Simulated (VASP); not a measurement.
# ZrBiBr (Pnma) in VASP: single point with PBE

Aim: the single point of ZrBiBr with PBE.

Program: VASP 6.6.1. These are calculated values, not measurements. Logs are shortened: lines on timing, memory, paths and dates and some standing lists are left out, and cuts for length are marked.

## Step 1: The cell of the first run

Symmetry: Pnma, No. 62, orthorhombic system. The conventional cell has a = 7.121 Å, b = 3.388 Å, c = 15.680 Å, α = 90.00°, β = 90.00°, γ = 90.00°. Within 4.1 Å of Bi (site symmetry m) lie 3 Zr at 3.05 to 3.07 Å and 2 Bi at 3.39 Å and 4 Br at 3.97 to 4.04 Å. Within 3.7 Å of Zr (site symmetry m) lie 3 Br at 2.75 to 2.89 Å and 3 Bi at 3.05 to 3.07 Å and 4 Zr at 3.39 to 3.63 Å. Br (site symmetry m) has 3 Zr at 2.75 to 2.89 Å and 4 Br at 3.39 to 3.71 Å within 3.8 Å.

## Step 2: Single point, PBE

The input, INCAR:

```
  PREC = Accurate
  ENCUT = 500
  EDIFF = 1E-6
  ISMEAR = -1
  SIGMA = 0.0986
  LREAL = False
  LASPH = True
  NELM = 120
  ALGO = Normal
  ISIF = 2
  LWAVE = False
  LCHARG = False
  GGA = PE
  NBANDS = 80
  GGA_COMPAT = False
```

The input, KPOINTS:

```
Automatic mesh
0
Gamma
  4 3 7
```

The input, POSCAR:

```
ZrBiBr
1.0
    7.1209727247      0.0000000000      0.0000000000
    0.0000000000     15.6797261391      0.0000000000
    0.0000000000      0.0000000000      3.3884785130
Bi Zr Br
4 4 4
Direct
    0.0618537432      0.1443796679      0.2500000000
    0.9381462568      0.8556203321      0.7500000000
    0.5618537432      0.3556203321      0.2500000000
    0.4381462568      0.6443796679      0.7500000000
    0.7742404956     -0.0011734301      0.2500000000
    0.2257595044      1.0011734301      0.7500000000
    0.2742404956      0.5011734301      0.2500000000
    0.7257595044      0.4988265699      0.7500000000
    0.4323589207      0.8992296198      0.2500000000
    0.5676410793      0.1007703802      0.7500000000
    0.9323589207      0.6007703802      0.2500000000
    0.0676410793      0.3992296198      0.7500000000
```

Potentials or basis: VASP PAW PBE potentials, release 64 (Bi_d, Zr_sv, Br).

Launch:

```sh
$ cat potpaw_PBE.64/Bi_d/POTCAR potpaw_PBE.64/Zr_sv/POTCAR potpaw_PBE.64/Br/POTCAR > POTCAR
$ mpirun -np 1 vasp_std > vasp.out
```

OUTCAR:

```text
PREC = Accurate
   ENCUT = 500
   EDIFF = 1E-6
   ISMEAR = -1
   LREAL = False
   LASPH = True
   NELM = 120
   ISIF = 2
   GGA = PE

 ion  position               nearest neighbor table
   1  0.062  0.144  0.250-   6 3.05   6 3.05   5 3.07
   2  0.938  0.856  0.750-   5 3.05   5 3.05   6 3.07
   3  0.562  0.356  0.250-   8 3.05   8 3.05   7 3.07
   4  0.438  0.644  0.750-   7 3.05   7 3.05   8 3.07
   5  0.774  0.999  0.250-  10 2.75  10 2.75   9 2.89   2 3.05   2 3.05   1 3.07   6 3.63   6 3.63

   6  0.226  0.001  0.750-   9 2.75   9 2.75  10 2.89   1 3.05   1 3.05   2 3.07   5 3.63   5 3.63

   7  0.274  0.501  0.250-  12 2.75  12 2.75  11 2.89   4 3.05   4 3.05   3 3.07   8 3.63   8 3.63

   8  0.726  0.499  0.750-  11 2.75  11 2.75  12 2.89   3 3.05   3 3.05   4 3.07   7 3.63   7 3.63

   9  0.432  0.899  0.250-   6 2.75   6 2.75   5 2.89
  10  0.568  0.101  0.750-   5 2.75   5 2.75   6 2.89
  11  0.932  0.601  0.250-   8 2.75   8 2.75   7 2.89
  12  0.068  0.399  0.750-   7 2.75   7 2.75   8 2.89

  LATTYP: Found a simple orthorhombic cell.
 ALAT       =     3.3884785130
 B/A-ratio  =     2.1015251233
 C/A-ratio  =     4.6273647830

  Lattice vectors:

 A1 = (   0.0000000000,   0.0000000000,   3.3884785130)
 A2 = (   7.1209727247,   0.0000000000,   0.0000000000)
 A3 = (   0.0000000000,  15.6797261391,   0.0000000000)

Analysis of symmetry for initial positions (statically):
=====================================================================
 Subroutine PRICEL returns:
 Original cell was already a primitive cell.

 Routine SETGRP: Setting up the symmetry group for a
 simple orthorhombic supercell.

 Subroutine GETGRP returns: Found  8 space group operations
 (whereof  2 operations were pure point group operations)
 out of a pool of  8 trial point group operations.

The static configuration has the point symmetry S_2 .
 The point group associated with its full space group is D_2h.

Analysis of symmetry for dynamics (positions and initial velocities):
=====================================================================
 Subroutine PRICEL returns:
 Original cell was already a primitive cell.

 Routine SETGRP: Setting up the symmetry group for a
 simple orthorhombic supercell.

 Subroutine GETGRP returns: Found  8 space group operations
 (whereof  2 operations were pure point group operations)
 out of a pool of  8 trial point group operations.

The dynamic configuration has the point symmetry S_2 .
 The point group associated with its full space group is D_2h.

 Subroutine INISYM returns: Found  8 space group operations
 (whereof  2 operations are pure point group operations),
 and found     1 'primitive' translations

----------------------------------------------------------------------------------------

                                     Primitive cell

  volume of cell :     378.3402

  direct lattice vectors                    reciprocal lattice vectors
     7.120972725  0.000000000  0.000000000     0.140430253  0.000000000  0.000000000
     0.000000000 15.679726139  0.000000000     0.000000000  0.063776624  0.000000000
     0.000000000  0.000000000  3.388478513     0.000000000  0.000000000  0.295117704

  length of vectors
     7.120972725 15.679726139  3.388478513     0.140430253  0.063776624  0.295117704

  position of ions in fractional coordinates (direct lattice)
     0.061853743  0.144379668  0.250000000
     0.938146257  0.855620332  0.750000000
     0.561853743  0.355620332  0.250000000
     0.438146257  0.644379668  0.750000000
     0.774240496  0.998826570  0.250000000
     0.225759504  0.001173430  0.750000000
     0.274240496  0.501173430  0.250000000
     0.725759504  0.498826570  0.750000000
     0.432358921  0.899229620  0.250000000
     0.567641079  0.100770380  0.750000000
     0.932358921  0.600770380  0.250000000
     0.067641079  0.399229620  0.750000000

  ion indices of the primitive-cell ions
   primitive index   ion index
                 1           1
                 2           2
                 3           3
                 4           4
                 5           5
                 6           6
                 7           7
                 8           8
                 9           9
                10          10
                11          11
                12          12

----------------------------------------------------------------------------------------

 KPOINTS: Automatic mesh

Automatic generation of k-mesh.
 Grid dimensions read from file:
 generate k-points for:    4    3    7

 Generating k-lattice:

  Cartesian coordinates                     Fractional coordinates (reciprocal lattice)
     0.035107563  0.000000000  0.000000000     0.250000000  0.000000000  0.000000000
     0.000000000  0.021258875  0.000000000     0.000000000  0.333333333  0.000000000
     0.000000000  0.000000000  0.042159672     0.000000000  0.000000000  0.142857143

  Length of vectors
     0.035107563  0.021258875  0.042159672

  Shift w.r.t. Gamma in fractional coordinates (k-lattice)
     0.000000000  0.000000000  0.000000000

 Subroutine IBZKPT returns following result:
 ===========================================

 Found     24 irreducible k-points:

 Following reciprocal coordinates:
            Coordinates               Weight
  0.000000  0.000000  0.000000      1.000000
  0.250000  0.000000  0.000000      2.000000
  0.500000  0.000000  0.000000      1.000000
  0.000000  0.333333  0.000000      2.000000
  0.250000  0.333333  0.000000      4.000000
  0.500000  0.333333  0.000000      2.000000
[... 16 lines left out ...]
  0.250000  0.333333  0.428571      8.000000
  0.500000  0.333333  0.428571      4.000000
   k-points           NKPTS =     24   k-points in BZ     NKDIM =     24   number of bands    NBANDS=     80
   number of dos      NEDOS =    301   number of ions     NIONS =     12
   total plane-waves  NPLWV = 181440
   dimension x,y,z NGX =    54 NGY =  120 NGZ =   28
   dimension x,y,z NGXF=   108 NGYF=  240 NGZF=   56
   ions per type =               4   4   4
   NGX,Y,Z   is equivalent  to a cutoff of  12.61, 12.72, 13.74 a.u.
   NGXF,Y,Z  is equivalent  to a cutoff of  25.21, 25.45, 27.47 a.u.
 SYSTEM =  unknown system
   PREC   = accura    normal or accurate (medium, high low for compatibility)
   ISTART =      0    job   : 0-new  1-cont  2-samecut
   ICHARG =      2    charge: 1-file 2-atom 10-const
   ISPIN  =      1    spin polarized calculation?
   LNONCOLLINEAR =      F non collinear calculations
   LSORBIT =      F    spin-orbit coupling
   LASPH  =      T    aspherical Exc in radial PAW
   ENCUT  =  500.0 eV  36.75 Ry    6.06 a.u.  12.98 28.59  6.18*2*pi/ulx,y,z
   NELM   =    120;   NELMIN=  2; NELMDL= -5     # of ELM steps
   EDIFF  = 0.1E-05   stopping-criterion for ELM
   LREAL  =      F    real-space projection
   EDIFFG = 0.1E-04   stopping-criterion for IOM
   NSW    =      0    number of steps for IOM
   IBRION =     -1    ionic relax: 0-MD 1-quasi-New 2-CG
   NFREE  =      0    steps in history (QN), initial steepest desc. (CG)
   ISIF   =      2    stress and relaxation
   ISYM   =      2    0-nonsym 1-usesym 2-fastsym
   POTIM  = 0.5000    time-step for ionic-motion
   TEBEG  =    0.0;   TEEND  =   0.0 temperature during run
   PSTRESS=    0.0 pullay stress
   NELECT =     136.0000    total number of electrons
   NUPDOWN=      -1.0000    fix difference up-down
   EMIN   =  10.00;   EMAX   =-10.00  energy-range for DOS
   EFERMI =   0.00;   METHOD = LEGACY
   ISMEAR =    -1;   SIGMA  =   0.10  broadening in eV -4-tet -1-fermi 0-gaus
   EFERMI_NEDOS =   21; number of points for ismear=-14 and -15
   IALGO  =     38    algorithm
   IMIX   =      4    mixing-type and parameters
     AMIX     =   0.40;   BMIX     =  1.00
     AMIX_MAG =   1.60;   BMIX_MAG =  1.00
  volume/ion in A,a.u.               =      31.53       212.76
  Fermi-wavevector in a.u.,A,eV,Ry     =   1.164020  2.199678 18.435100  1.354942
  Thomas-Fermi vector in A             =   2.300563
   LORBIT       =      0    0 simple, 1 ext, 2 COOP (PROOUT), +10 PAW based schemes
   GGA     = PE    functional components
   LHFCALC =     F    Hartree Fock is set to
   AEXX    =    0.0000 exact exchange contribution
   IVDW    =     0    specifies the selected vdW correction
   LEPSILON=     F    determine dielectric tensor
   LRPA    =     F    only Hartree local field effects (RPA)
 non-spin polarized calculation
  energy-cutoff  :      500.00
  volume of cell :      378.34
 maximum number of plane-waves:      9656
 NGX is ok and might be reduce to    54

 number of electron     136.0000003 magnetization

 Free energy of the ion-electron system (eV)
  ---------------------------------------------------
  ext. energy  EPLUGINS =         0.00000000
  ---------------------------------------------------
  free energy    TOTEN  =       -63.81080146 eV

  energy without entropy =      -63.61041500  energy(sigma->0) =      -63.71060823

 E-fermi :   5.1170     XC(G=0):  -9.1209

 val. band max:        5.0350699342   @ k =   0.0000   0.3333   0.0000
 cond. band min:       5.1264293211   @ k =   0.5000   0.3333   0.1429
 fundamental gap:      0.0913593869
 Fermi energy:         5.1169702059

 k-point     1 :       0.0000    0.0000    0.0000
  band No.  band energies     occupation
      1     -44.4405      2.00000
      2     -44.4405      2.00000
      3     -44.4301      2.00000
      4     -44.4301      2.00000
      5     -22.6242      2.00000
      6     -22.6242      2.00000
[... 72 lines left out ...]
     79       7.7272      0.00000
[... 1908 lines left out ...]
     79       7.7093      0.00000
     80       7.7123      0.00000

------------------------ aborting loop because EDIFF is reached ----------------------------------------

  FORCE on cell =-STRESS in cart. coord.  units (eV):
  Direction    XX          YY          ZZ          XY          YZ          ZX
  --------------------------------------------------------------------------------------
  -------------------------------------------------------------------------------------
  Total       -0.0386144     -0.0045905      0.0040052      0.0000000      0.0000000     -0.0000000
  in kB       -0.1635226     -0.0194398      0.0169611      0.0000000      0.0000000     -0.0000000
  external PRESSURE =      -0.0553338 kB  Pullay stress =       0.0000000 kB

 VOLUME and BASIS-vectors are now :
 -----------------------------------------------------------------------------
  energy-cutoff  :      500.00
  volume of cell :      378.34
      direct lattice vectors                 reciprocal lattice vectors
     7.120972725  0.000000000  0.000000000     0.140430253  0.000000000  0.000000000
     0.000000000 15.679726139  0.000000000     0.000000000  0.063776624  0.000000000
     0.000000000  0.000000000  3.388478513     0.000000000  0.000000000  0.295117704

 POSITION                                       TOTAL-FORCE (eV/Angst)
 -----------------------------------------------------------------------------------
      0.44046      2.26383      0.84712        -0.000603      0.003903      0.000000
      6.68051     13.41589      2.54136         0.000603     -0.003903     -0.000000
      4.00095      5.57603      0.84712        -0.000603     -0.003903     -0.000000
      3.12003     10.10370      2.54136         0.000603      0.003903      0.000000
      5.51335     15.66133      0.84712         0.005631      0.001502      0.000000
      1.60763      0.01840      2.54136        -0.005631     -0.001502      0.000000
      1.95286      7.85826      0.84712         0.005631     -0.001502      0.000000
      5.16811      7.82146      2.54136        -0.005631      0.001502      0.000000
      3.07882     14.09967      0.84712         0.004088     -0.005189     -0.000000
      4.04216      1.58005      2.54136        -0.004088      0.005189     -0.000000
      6.63930      9.41992      0.84712         0.004088      0.005189     -0.000000
      0.48167      6.25981      2.54136        -0.004088     -0.005189      0.000000
 -----------------------------------------------------------------------------------
    total drift:                                0.000000      0.000000     -0.000000

  FREE ENERGIE OF THE ION-ELECTRON SYSTEM (eV)
  ---------------------------------------------------
  free  energy   TOTEN  =       -63.8108014617 eV

  energy  without entropy=      -63.6104149977  energy(sigma->0) =      -63.71060823
```

Wall time 23 min (1 thread of Oxide Virtual Turin-like, shared host); peak memory 0.75 GiB.

What came out:

| Item | Value |
| --- | --- |
| Free energy | -63.8108 eV |
| Pressure | 0.0 GPa |
| Largest force | 0.007 eV/Å |
| Band gap on the k mesh | zero (bands 68 and 69 overlap by 0.51 eV) |

Forces on the atoms (eV/Å):
```
Bi  -0.001  0.004  0.000
Bi   0.001 -0.004  0.000
Bi  -0.001 -0.004  0.000
Bi   0.001  0.004  0.000
Zr   0.006  0.002  0.000
Zr  -0.006 -0.002  0.000
Zr   0.006 -0.002  0.000
Zr  -0.006  0.002  0.000
Br   0.004 -0.005  0.000
Br  -0.004  0.005  0.000
Br   0.004  0.005  0.000
Br  -0.004 -0.005  0.000
```

Caveat: spin-orbit coupling is left out, which moves the levels of the heavy elements; this functional lacks dispersion, which binds layers or chains, so the pressure and a relaxed spacing across them are unreliable.

The gap in the log of VASP goes by the Fermi energy; the results here count the filled bands.